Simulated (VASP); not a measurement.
ScWSe2O2, 6 atoms in the cell. Symmetry: P4/mmm, No. 123, tetragonal system. The conventional cell has a = 4.797 Å, b = 4.797 Å, c = 5.584 Å, α = 90.00°, β = 90.00°, γ = 90.00°. Within 3.7 Å of Sc (site symmetry 4/mmm) lie 2 W at 2.79 Å and 8 O at 3.46 Å and 8 Se at 3.68 Å. W (site symmetry 4/mmm) has 4 Se at 2.40 Å and 2 Sc at 2.79 Å within 3.2 Å. Within 3.4 Å of Se (site symmetry mmm) lie 2 W at 2.40 Å and 4 O at 3.20 Å and 4 Se at 3.39 Å. O (site symmetry 4mm) has 1 O at 1.34 Å within 1.8 Å. The cell was generated, and may not be a known phase.

| Quantity | Value |
| --- | --- |
| Program | VASP 6.6.1 |
| Task | single point |
| Functional | PBE |
| Potentials or basis | VASP PAW PBE potentials, release 64 (Sc_sv, W_sv, Se, O) |
| Cutoff | 600 eV |
| k mesh | 3 × 3 × 2 |
| Occupations | gaussian, width 0.15 eV |
| Spin | no spin polarisation |
| Dipole correction | no |
| Further INCAR settings | ALGO = Normal; EDIFF = 1e-06; NBANDS = 34 |

Potentials or basis: VASP PAW PBE potentials, release 64 (Sc_sv, W_sv, Se, O).

Launch:

```bash
$ cat potpaw_PBE.64/Sc_sv/POTCAR potpaw_PBE.64/W_sv/POTCAR potpaw_PBE.64/Se/POTCAR potpaw_PBE.64/O/POTCAR > POTCAR
$ mpirun -np 1 vasp_std > vasp.out
```

Hardware: 1 thread of Intel(R) Xeon(R) Processor (Emerald Rapids), on a shared host.

Problem. Estimate the wall time of this run.

Solution. Run time: 80 s on 1 thread of Intel(R) Xeon(R) Processor (Emerald Rapids), on a shared host, peak memory 0.28 GiB. Counts: scf iterations 21, k points 6.
